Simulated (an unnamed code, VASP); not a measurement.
I: VASP beside the unnamed code

File INCAR:

```
PREC = Accurate
ENCUT = 520
EDIFF = 1E-7
ISMEAR = -1
SIGMA = 0.05
LREAL = F
LASPH = T
NELM = 100
ALGO = Normal
ISIF = 2
LWAVE = F
LCHARG = T
LELF = T
LVHAR = T
NBANDS = 10
```

File KPOINTS:

```
regular mesh
0
Gamma
  5 5 5
```

POSCAR

```
I
1.0
    0.0000000000      2.3656004428      3.9098401324
    2.1922454667      0.0000000000      3.9098401324
    2.1922454667      2.3656004428      0.0000000000
I
1
Direct
    0.0000000000      0.0000000000      0.0000000000
```

The input input.yaml:

```yaml
crystal:
  lattice:
    - [0.0, 2.3656004428, 3.9098401324]
    - [2.1922454667, 0.0, 3.9098401324]
    - [2.1922454667, 2.3656004428, 0.0]
  atoms:
    - { symbol: I, position: [0.0, 0.0, 0.0] }
hamiltonian:
  xc: lda
  pseudopotentials: { kind: paw }
kpoints:
  mp_grid: { grid: [5, 5, 5] }
  band_path:
    path:
      - [[0.0, 0.0, 0.0], [0.5, 0.0, 0.5], [0.5, 0.1138942365, 0.6138942365], [0.0504161431, 0.5, 0.5504161431], [0.0, 0.5, 0.5], [0.0, 0.0, 0.0], [0.5, 0.5, 0.0], [0.9495838569, 0.5, 0.4495838569], [0.8622775204, 0.3622775204, 0.5], [0.5, 0.1138942365, 0.6138942365]]
      - [[0.5, 0.8861057635, 0.3861057635], [0.5, 0.5, 0.0]]
      - [[0.0, 0.5, 0.5], [0.1377224796, 0.6377224796, 0.5]]
      - [[0.8622775204, 0.3622775204, 0.5], [0.5, 0.0, 0.5]]
      - [[0.5, 0.5, 0.5], [0.0, 0.0, 0.0]]
    npoints: 14
scf:
  occupations: { method: fermi_dirac, width: 0.05 }
  n_extra_bands: 6
output:
  forces: true
  stress: true
  eigenvalues: true
  fatbands: true
```

Alike in both runs: functional LDA; k mesh 5 × 5 × 5; occupations fermi-dirac, width 0.05 eV; no spin polarisation.

```csv
,VASP,unnamed code
version,VASP 6.6.1,unnamed code
potentials or method,"VASP PAW LDA potentials, release 64 (I)",unnamed-code PAW
plane-wave cutoff (eV),520,420
valence electrons in the cell,7,17
task,single point,band structure
```

VASP gave:

| Property | Result |
| --- | --- |
| gap on the k mesh at the Fermi level (eV) | none |
| pressure (GPa) | -2.3 |
| traceless stress, the component that is largest in VASP (GPa) | 1.23 |

Question: Estimate the unnamed code's values.

Answer: gap on the k mesh at the Fermi level (eV): none; pressure (GPa): -2.3; traceless stress, the component that is largest in VASP (GPa): 1.24.

LDA's correlation is that of Perdew and Zunger in VASP and of Perdew and Wang (1992) in the unnamed code. A gap of «none» marks a metal or a gap that the smearing closes. VASP's potentials hold 7 valence electrons a cell and the unnamed code's 17, so a difference there can come from the potentials and not from the codes.

The k mesh is coarse, so the values compare programs but aren't converged. Spin-orbit coupling is off throughout.

How long it took:

|  | VASP | unnamed code |
| --- | --- | --- |
| wall time | not given | 1.8 s |
| run on | 1 core | 2 threads |
| processor | virtual AMD Turin | Arm Neoverse V2 |
| launch command | `mpirun -np 1 vasp_std > vasp.out` | `dft run input.yaml --threads 2 --pin off --max-ram 5632MiB --backend cpu --events-out ev --progress --plain --runs-dir out` |

Each run was timed once on a host shared with other jobs, which can slow it. A time includes anything else that the run computed. The unnamed code was a development build.
